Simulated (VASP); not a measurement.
Input of a VASP 6.6.1 run:

INCAR

```
PREC     = Accurate       # precision mode
ENCUT    = 500            # plane-wave cutoff, eV
EDIFF    = 1E-7           # SCF threshold, eV
ISMEAR   = 0              # smearing method
SIGMA    = 0.15           # smearing width, eV
LREAL    = F              # projectors in reciprocal space
LASPH    = T              # aspherical terms in the spheres
NELM     = 120            # most SCF steps
ALGO     = Normal         # electronic algorithm
ISIF     = 3              # what is computed and relaxed
LWAVE    = F              # write WAVECAR
LCHARG   = F              # write CHGCAR
GGA      = PE             # functional
IBRION   = 2              # ionic algorithm
NSW      = 36             # ionic steps
EDIFFG   = -0.08          # ionic threshold
GGA_COMPAT= F            
NELMIN   = 4
```

The input KPOINTS:

```
Automatic mesh
0
Gamma
  4 4 3
```

POSCAR

```
InGaSe
1.0
    3.8504038800      0.0000000000      0.0000000000
    0.0000000000      3.8504038800      0.0000000000
    0.0000000000      0.0000000000      5.8457471600
In Ga Se
1 1 1
Direct
    0.5000000000      0.5000000000      0.5000000000
    0.5000000000      0.5000000000      0.0000000000
    0.0000000000      0.0000000000      0.5000000000
```

Potentials or basis: VASP PAW PBE potentials, release 64 (In_d, Ga_d, Se).

Run with:

```console
$ cat potpaw_PBE.64/In_d/POTCAR potpaw_PBE.64/Ga_d/POTCAR potpaw_PBE.64/Se/POTCAR > POTCAR
$ mpirun -np 1 vasp_std > vasp.out
```

(1) Estimate the space group after relaxing (to 0.1 Å).

(2) What does it give for the relaxed cell?

(3) What does it give for the relaxed volume?

Results:

(1) P4/mmm (No. 123).

(2) a = 4.115 Å, b = 4.115 Å, c = 5.519 Å, α = 90.00°, β = 90.00°, γ = 90.00°.

(3) 31.15 Å³/atom.

Caveat: the k points lie up to 0.38 Å⁻¹ apart in the final cell, too coarse for converged energies and pressures of a metal.

Run time: the PBE cell relaxation behind this (3 atoms in its input) took 1.9 min of wall time on one MPI rank of Intel Xeon (Emerald Rapids). The host was shared with other jobs, which can slow a run.
